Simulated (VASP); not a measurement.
# SrTiO3 (P4/mmm) in VASP: further runs

The runs below take SrTiO3 through single point, with r2SCAN, PBEsol.

Everything below comes from runs of VASP 6.6.1. Logs are shortened: lines on timing, memory, paths and dates and some standing lists are left out, and cuts for length are marked.

### Step 1. The cell of the first run

Symmetry: P4/mmm, No. 123, tetragonal system. The conventional cell has a = 4.122 Å, b = 4.122 Å, c = 3.780 Å, α = 90.00°, β = 90.00°, γ = 90.00°. Sr (site symmetry 4/mmm) has 12 O at 2.80 to 2.91 Å and 8 Ti at 3.47 Å and 2 Sr at 3.78 Å within 3.8 Å. Ti (site symmetry 4/mmm) has 6 O at 1.89 to 2.06 Å within 2.5 Å. O (site symmetry 4/mmm) has 2 Ti at 1.89 Å within 2.5 Å. Within 2.8 Å of O (site symmetry mmm) lie 2 Ti at 2.06 Å and 4 Sr at 2.80 Å and 4 O at 2.80 Å.

### Step 2. Single point, r2SCAN

POSCAR reads:

```
SrTiO3
1.0
    4.1221940000      0.0000000000      0.0000000000
    0.0000000000      4.1221940000      0.0000000000
    0.0000000000      0.0000000000      3.7800290000
Sr Ti O
1 1 3
Direct
    0.0000000000      0.0000000000      0.0000000000
    0.5000000000      0.5000000000      0.5000000000
    0.5000000000      0.5000000000      0.0000000000
    0.0000000000      0.5000000000      0.5000000000
    0.5000000000      0.0000000000      0.5000000000
```

INCAR.step1 reads:

```
ALGO = Normal ; EDIFF = 1E-5
ENCUT = 580 ; GGA = PE
GGA_COMPAT = False ; ISMEAR = -1
LASPH = True ; LCHARG = False
LREAL = False ; LWAVE = True
NBANDS = 28 ; NELM = 120
PREC = Accurate ; SIGMA = 0.05
```

INCAR.step2 reads:

```
ALGO = Normal ; EDIFF = 1E-6
ENCUT = 580 ; GGA_COMPAT = False
ISIF = 2 ; ISMEAR = -1
ISTART = 1 ; LASPH = True
LCHARG = True ; LELF = True
LMIXTAU = True ; LREAL = False
LVHAR = True ; LWAVE = False
METAGGA = R2SCAN ; NBANDS = 28
NELM = 120 ; PREC = Accurate
SIGMA = 0.05
```

KPOINTS reads:

```
k-points
0
Gamma
  4 4 2
```

Potentials or basis: VASP PAW PBE potentials, release 64 (Sr_sv, Ti_sv, O).

The run is started by

```sh
cat potpaw_PBE.64/Sr_sv/POTCAR potpaw_PBE.64/Ti_sv/POTCAR potpaw_PBE.64/O/POTCAR > POTCAR
cp INCAR.step1 INCAR
mpirun -np 1 vasp_std > vasp.out
cp INCAR.step2 INCAR
mpirun -np 1 vasp_std > vasp.out
```

OUTCAR:

```text
EDIFF = 1E-6
   ENCUT = 580
   ISIF = 2
   ISMEAR = -1
   ISTART = 1
   LASPH = True
   LREAL = False
   METAGGA = R2SCAN
   NELM = 120
   PREC = Accurate

 ion  position               nearest neighbor table
   1  0.000  0.000  0.000-   4 2.80   5 2.80   4 2.80   5 2.80   4 2.80   4 2.80   5 2.80   5 2.80
                             3 2.91   3 2.91   3 2.91   3 2.91   2 3.47   2 3.47   2 3.47   2 3.47
   2  0.500  0.500  0.500-   3 1.89   3 1.89   5 2.06   4 2.06   5 2.06   4 2.06   1 3.47   1 3.47
                             1 3.47   1 3.47   1 3.47   1 3.47   1 3.47   1 3.47
   3  0.500  0.500  0.000-   2 1.89   2 1.89   1 2.91   1 2.91   1 2.91   1 2.91
   4  0.000  0.500  0.500-   2 2.06   2 2.06   1 2.80   1 2.80   1 2.80   1 2.80
   5  0.500  0.000  0.500-   2 2.06   2 2.06   1 2.80   1 2.80   1 2.80   1 2.80

  LATTYP: Found a simple tetragonal cell.
 ALAT       =     4.1221940000
 C/A-ratio  =     0.9169944452

  Lattice vectors:

 A1 = (   4.1221940000,   0.0000000000,   0.0000000000)
 A2 = (   0.0000000000,   4.1221940000,   0.0000000000)
 A3 = (   0.0000000000,   0.0000000000,   3.7800290000)

Analysis of symmetry for initial positions (statically):
=====================================================================
 Subroutine PRICEL returns:
 Original cell was already a primitive cell.

 Routine SETGRP: Setting up the symmetry group for a
 simple tetragonal supercell.

 Subroutine GETGRP returns: Found 16 space group operations
 (whereof 16 operations were pure point group operations)
 out of a pool of 16 trial point group operations.

The static configuration has the point symmetry D_4h.

Analysis of symmetry for dynamics (positions and initial velocities):
=====================================================================
 Subroutine PRICEL returns:
 Original cell was already a primitive cell.

 Routine SETGRP: Setting up the symmetry group for a
 simple tetragonal supercell.

 Subroutine GETGRP returns: Found 16 space group operations
 (whereof 16 operations were pure point group operations)
 out of a pool of 16 trial point group operations.

The dynamic configuration has the point symmetry D_4h.

 Subroutine INISYM returns: Found 16 space group operations
 (whereof 16 operations are pure point group operations),
 and found     1 'primitive' translations

----------------------------------------------------------------------------------------

                                     Primitive cell

  volume of cell :      64.2321

  direct lattice vectors                    reciprocal lattice vectors
     4.122194000  0.000000000  0.000000000     0.242589262  0.000000000  0.000000000
     0.000000000  4.122194000  0.000000000     0.000000000  0.242589262  0.000000000
     0.000000000  0.000000000  3.780029000     0.000000000  0.000000000  0.264548235

  length of vectors
     4.122194000  4.122194000  3.780029000     0.242589262  0.242589262  0.264548235

  position of ions in fractional coordinates (direct lattice)
     0.000000000  0.000000000  0.000000000
     0.500000000  0.500000000  0.500000000
     0.500000000  0.500000000  0.000000000
     0.000000000  0.500000000  0.500000000
     0.500000000  0.000000000  0.500000000

  ion indices of the primitive-cell ions
   primitive index   ion index
                 1           1
                 2           2
                 3           3
                 4           4
                 5           5

----------------------------------------------------------------------------------------

 KPOINTS: k-points

Automatic generation of k-mesh.
 Grid dimensions read from file:
 generate k-points for:    4    4    2

 Generating k-lattice:

  Cartesian coordinates                     Fractional coordinates (reciprocal lattice)
     0.060647315  0.000000000  0.000000000     0.250000000  0.000000000  0.000000000
     0.000000000  0.060647315  0.000000000     0.000000000  0.250000000  0.000000000
     0.000000000  0.000000000  0.132274117     0.000000000  0.000000000  0.500000000

  Length of vectors
     0.060647315  0.060647315  0.132274117

  Shift w.r.t. Gamma in fractional coordinates (k-lattice)
     0.000000000  0.000000000  0.000000000

 Subroutine IBZKPT returns following result:
 ===========================================

 Found     12 irreducible k-points:

 Following reciprocal coordinates:
            Coordinates               Weight
  0.000000  0.000000  0.000000      1.000000
  0.250000  0.000000  0.000000      4.000000
  0.500000  0.000000  0.000000      2.000000
  0.250000  0.250000  0.000000      4.000000
  0.500000  0.250000  0.000000      4.000000
  0.500000  0.500000  0.000000      1.000000
  0.000000  0.000000  0.500000      1.000000
  0.250000  0.000000  0.500000      4.000000
  0.500000  0.000000  0.500000      2.000000
  0.250000  0.250000  0.500000      4.000000
  0.500000  0.250000  0.500000      4.000000
  0.500000  0.500000  0.500000      1.000000
   k-points           NKPTS =     12   k-points in BZ     NKDIM =     12   number of bands    NBANDS=     28
   number of dos      NEDOS =    301   number of ions     NIONS =      5
   total plane-waves  NPLWV =  30720
   dimension x,y,z NGX =    32 NGY =   32 NGZ =   30
   dimension x,y,z NGXF=    64 NGYF=   64 NGZF=   60
   ions per type =               1   1   3
   NGX,Y,Z   is equivalent  to a cutoff of  12.91, 12.91, 13.19 a.u.
   NGXF,Y,Z  is equivalent  to a cutoff of  25.81, 25.81, 26.39 a.u.
 SYSTEM =  unknown system
   PREC   = accura    normal or accurate (medium, high low for compatibility)
   ISTART =      1    job   : 0-new  1-cont  2-samecut
   ICHARG =      0    charge: 1-file 2-atom 10-const
   ISPIN  =      1    spin polarized calculation?
   LNONCOLLINEAR =      F non collinear calculations
   LSORBIT =      F    spin-orbit coupling
   LASPH  =      T    aspherical Exc in radial PAW
   ENCUT  =  580.0 eV  42.63 Ry    6.53 a.u.   8.09  8.09  7.42*2*pi/ulx,y,z
   NELM   =    120;   NELMIN=  2; NELMDL=  0     # of ELM steps
   EDIFF  = 0.1E-05   stopping-criterion for ELM
   LREAL  =      F    real-space projection
   EDIFFG = 0.1E-04   stopping-criterion for IOM
   NSW    =      0    number of steps for IOM
   IBRION =     -1    ionic relax: 0-MD 1-quasi-New 2-CG
   NFREE  =      0    steps in history (QN), initial steepest desc. (CG)
   ISIF   =      2    stress and relaxation
   ISYM   =      2    0-nonsym 1-usesym 2-fastsym
   POTIM  = 0.5000    time-step for ionic-motion
   TEBEG  =    0.0;   TEEND  =   0.0 temperature during run
   PSTRESS=    0.0 pullay stress
   NELECT =      40.0000    total number of electrons
   NUPDOWN=      -1.0000    fix difference up-down
   EMIN   =  10.00;   EMAX   =-10.00  energy-range for DOS
   EFERMI =   0.00;   METHOD = LEGACY
   ISMEAR =    -1;   SIGMA  =   0.05  broadening in eV -4-tet -1-fermi 0-gaus
   EFERMI_NEDOS =   21; number of points for ismear=-14 and -15
   IALGO  =     38    algorithm
   IMIX   =      4    mixing-type and parameters
     AMIX     =   0.40;   BMIX     =  1.00
     AMIX_MAG =   1.60;   BMIX_MAG =  1.00
  volume/ion in A,a.u.               =      12.85        86.69
  Fermi-wavevector in a.u.,A,eV,Ry     =   1.398012  2.641859 26.591729  1.954437
  Thomas-Fermi vector in A             =   2.521212
   LORBIT       =      0    0 simple, 1 ext, 2 COOP (PROOUT), +10 PAW based schemes
   METAGGA = R2SCAN    functional components
   LHFCALC =     F    Hartree Fock is set to
   AEXX    =    0.0000 exact exchange contribution
   IVDW    =     0    specifies the selected vdW correction
   LEPSILON=     F    determine dielectric tensor
   LRPA    =     F    only Hartree local field effects (RPA)
 non-spin polarized calculation
  energy-cutoff  :      580.00
  volume of cell :       64.23
 maximum number of plane-waves:      2072
   NGX = 17   NGY = 17   NGZ = 15

 number of electron      40.0000022 magnetization

 Free energy of the ion-electron system (eV)
  ---------------------------------------------------
  ext. energy  EPLUGINS =         0.00000000
  ---------------------------------------------------
  free energy    TOTEN  =       -62.73755606 eV

  energy without entropy =      -62.73755606  energy(sigma->0) =      -62.73755606

 E-fermi :   4.2659     XC(G=0): -11.5051

 val. band max:        3.2826805111   @ k =   0.5000   0.5000   0.5000
 cond. band min:       5.1902309694   @ k =   0.0000   0.0000   0.0000
 fundamental gap:      1.9075504583
 Fermi energy:         4.2659317717

 k-point     1 :       0.0000    0.0000    0.0000
  band No.  band energies     occupation
      1     -55.8556      2.00000
      2     -31.0451      2.00000
      3     -30.9863      2.00000
      4     -30.9863      2.00000
      5     -30.8541      2.00000
      6     -15.0026      2.00000
[... 20 lines left out ...]
     27       9.5599      0.00000
     28       9.7938      0.00000

 k-point     2 :       0.2500    0.0000    0.0000
  band No.  band energies     occupation
      1     -55.8553      2.00000
      2     -31.0445      2.00000
      3     -31.0233      2.00000
      4     -30.9857      2.00000
      5     -30.8297      2.00000
      6     -15.0512      2.00000
[... 20 lines left out ...]
     27      10.2456      0.00000
     28      11.0163      0.00000

 k-point     3 :       0.5000    0.0000    0.0000
  band No.  band energies     occupation
      1     -55.8549      2.00000
      2     -31.0537      2.00000
      3     -31.0439      2.00000
      4     -30.9850      2.00000
      5     -30.8117      2.00000
      6     -15.1317      2.00000
[... 20 lines left out ...]
     27      10.9965      0.00000
     28      11.8655      0.00000

 k-point     4 :       0.2500    0.2500    0.0000
  band No.  band energies     occupation
      1     -55.8549      2.00000
      2     -31.0439      2.00000
      3     -31.0223      2.00000
      4     -31.0045      2.00000
      5     -30.8247      2.00000
      6     -14.9771      2.00000
[... 206 lines left out ...]
     27      11.9657      0.00000
     28      11.9839      0.00000

 k-point    11 :       0.5000    0.2500    0.5000
  band No.  band energies     occupation
      1     -55.8520      2.00000
      2     -31.1525      2.00000
      3     -31.0187      2.00000
      4     -30.9995      2.00000
      5     -30.8122      2.00000
      6     -13.9227      2.00000
[... 20 lines left out ...]
     27      11.6631      0.00000
     28      11.7332      0.00000

 k-point    12 :       0.5000    0.5000    0.5000
  band No.  band energies     occupation
      1     -55.8517      2.00000
      2     -31.1517      2.00000
      3     -31.0179      2.00000
      4     -31.0179      2.00000
      5     -30.8078      2.00000
      6     -13.7765      2.00000
[... 20 lines left out ...]
     27      10.6077      0.00000
     28      11.8837      0.00000

------------------------ aborting loop because EDIFF is reached ----------------------------------------

  FORCE on cell =-STRESS in cart. coord.  units (eV):
  Direction    XX          YY          ZZ          XY          YZ          ZX
  --------------------------------------------------------------------------------------
  -------------------------------------------------------------------------------------
  Total       -6.4361146     -6.4361146      2.2217410      0.0000000      0.0000000      0.0000000
  in kB     -160.5396687   -160.5396687     55.4181498      0.0000000      0.0000000      0.0000000
  external PRESSURE =     -88.5537292 kB  Pullay stress =       0.0000000 kB

 VOLUME and BASIS-vectors are now :
 -----------------------------------------------------------------------------
  energy-cutoff  :      580.00
  volume of cell :       64.23
      direct lattice vectors                 reciprocal lattice vectors
     4.122194000  0.000000000  0.000000000     0.242589262  0.000000000  0.000000000
     0.000000000  4.122194000  0.000000000     0.000000000  0.242589262  0.000000000
     0.000000000  0.000000000  3.780029000     0.000000000  0.000000000  0.264548235

 POSITION                                       TOTAL-FORCE (eV/Angst)
 -----------------------------------------------------------------------------------
      0.00000      0.00000      0.00000         0.000000      0.000000      0.000000
      2.06110      2.06110      1.89001         0.000000      0.000000      0.000000
      2.06110      2.06110      0.00000         0.000000      0.000000      0.000000
      0.00000      2.06110      1.89001         0.000000      0.000000      0.000000
      2.06110      0.00000      1.89001         0.000000      0.000000      0.000000
 -----------------------------------------------------------------------------------
    total drift:                                0.000000     -0.000000     -0.000000

  FREE ENERGIE OF THE ION-ELECTRON SYSTEM (eV)
  ---------------------------------------------------
  free  energy   TOTEN  =       -62.7375560587 eV

  energy  without entropy=      -62.7375560572  energy(sigma->0) =      -62.73755606
```

Run time: 71 s. Hardware: 1 thread of Intel Xeon 8481C, shared host; peak memory 0.2 GiB.

Results:

| Quantity | Value |
| --- | --- |
| Free energy | -62.7376 eV |
| Pressure | -8.9 GPa |
| Band gap on the k mesh | 1.91 eV (least direct gap 2.28 eV) |

Levels at points of the mesh, in eV from the valence-band top:
| k point | band 18 | band 19 | band 20 | band 21 | band 22 | band 23 |
| --- | --- | --- | --- | --- | --- | --- |
| (0.00, 0.00, 0.00) | -0.46 | -0.46 | -0.37 | 1.91 | 2.05 | 2.05 |
| (0.50, 0.00, 0.00) | -1.79 | -0.73 | -0.70 | 2.15 | 3.41 | 3.44 |
| (0.50, 0.50, 0.00) | -1.77 | -1.71 | -0.32 | 3.44 | 3.44 | 3.81 |
| (0.00, 0.00, 0.50) | -1.86 | -0.89 | -0.89 | 2.10 | 3.65 | 4.25 |
| (0.50, 0.00, 0.50) | -1.45 | -1.45 | -0.11 | 3.42 | 4.25 | 4.42 |
| (0.50, 0.50, 0.50) | -0.19 | 0.00 | 0.00 | 4.00 | 4.56 | 4.56 |

Caveat: the k points lie up to 0.83 Å⁻¹ apart, too coarse for converged energies, forces and pressures; the PAW data sets were made with another functional, which shifts forces and pressure a little. A k mesh can miss the band edges.

### Step 3. Single point, PBEsol

This run uses another cell than the first one, of 12.64 Å³/atom.

INCAR reads:

```
SYSTEM = SrTiO3
PREC = Accurate ; ENCUT = 520
EDIFF = 1E-6 ; ISMEAR = -1
SIGMA = 0.05 ; LREAL = .FALSE.
LASPH = .TRUE. ; NELM = 120
ALGO = Normal ; ISIF = 2
LWAVE = .FALSE. ; LCHARG = .FALSE.
GGA = PS ; NBANDS = 28
GGA_COMPAT = .FALSE.
```

KPOINTS reads:

```
Automatic mesh
0
G
  5 5 4
  0 0 0
```

Changes to POSCAR since step 2:

```diff
@@ -4,3 +4,3 @@
     0.0000000000      4.1221940000      0.0000000000
-    0.0000000000      0.0000000000      3.7800290000
+    0.0000000000      0.0000000000      3.7183220000
 Sr Ti O
```

Potentials or basis: VASP PAW PBE potentials, release 64 (Sr_sv, Ti_sv, O).

The run is started by

```sh
cat potpaw_PBE.64/Sr_sv/POTCAR potpaw_PBE.64/Ti_sv/POTCAR potpaw_PBE.64/O/POTCAR > POTCAR
mpirun -np 1 vasp_std > vasp.out
```

Wall time 32 s (1 thread of Intel Xeon 8481C, shared host); peak memory 0.19 GiB.

It converged, with:

```yaml
Free_energy: -41.5782 eV
Pressure: -7.9 GPa
Band_gap_on_the_k_mesh: 1.71 eV (least direct gap 1.90 eV)
```

Stress tensor (GPa, compression positive):
```
-15.69   0.00   0.00
  0.00 -15.69   0.00
  0.00   0.00   7.67
```

Levels at points of the mesh, in eV from the valence-band top:
| k point | band 18 | band 19 | band 20 | band 21 | band 22 | band 23 |
| --- | --- | --- | --- | --- | --- | --- |
| (0.00, 0.00, 0.00) | -0.29 | -0.29 | -0.20 | 1.71 | 1.88 | 1.88 |
| (0.00, 0.00, 0.50) | -1.76 | -0.70 | -0.70 | 1.95 | 3.71 | 4.28 |

Caveat: the k points lie up to 0.42 Å⁻¹ apart; the PAW data sets were made with another functional, which shifts forces and pressure a little.
